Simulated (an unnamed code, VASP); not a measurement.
**Y: VASP beside the unnamed code**

```
Y
1.0
     0.00000    2.48050    2.48050
     2.48050    0.00000    2.48050
     2.48050    2.48050    0.00000
Y
1
Direct
  0.00000 0.00000 0.00000
```

Alike in both runs: task single point; functional r2SCAN; k mesh 17 × 17 × 17; occupations fermi-dirac, width 0.05 eV; collinear spin.

|  | VASP | unnamed code |
| --- | --- | --- |
| version | VASP 6.6.1 | unnamed code |
| potentials or method | VASP PAW PBE potentials, release 64 (Y_sv) | plane waves (500 eV) with PAW, scalar-relativistic |
| plane-wave cutoff (eV) | 520 | 500 |
| valence electrons in the cell | 11 | 11 |

```csv
,VASP,unnamed code,unnamed code less VASP
pressure (GPa),3.6,3.6,-0.07
net moment per atom (μB),0.00,0.00,0.000
```

VASP's potentials were made for PBE, not for r2SCAN. With one functional, cell and mesh, what is left measures potentials, basis and numerics. The unnamed code's warnings: seeded moment not kept, stability check not made.
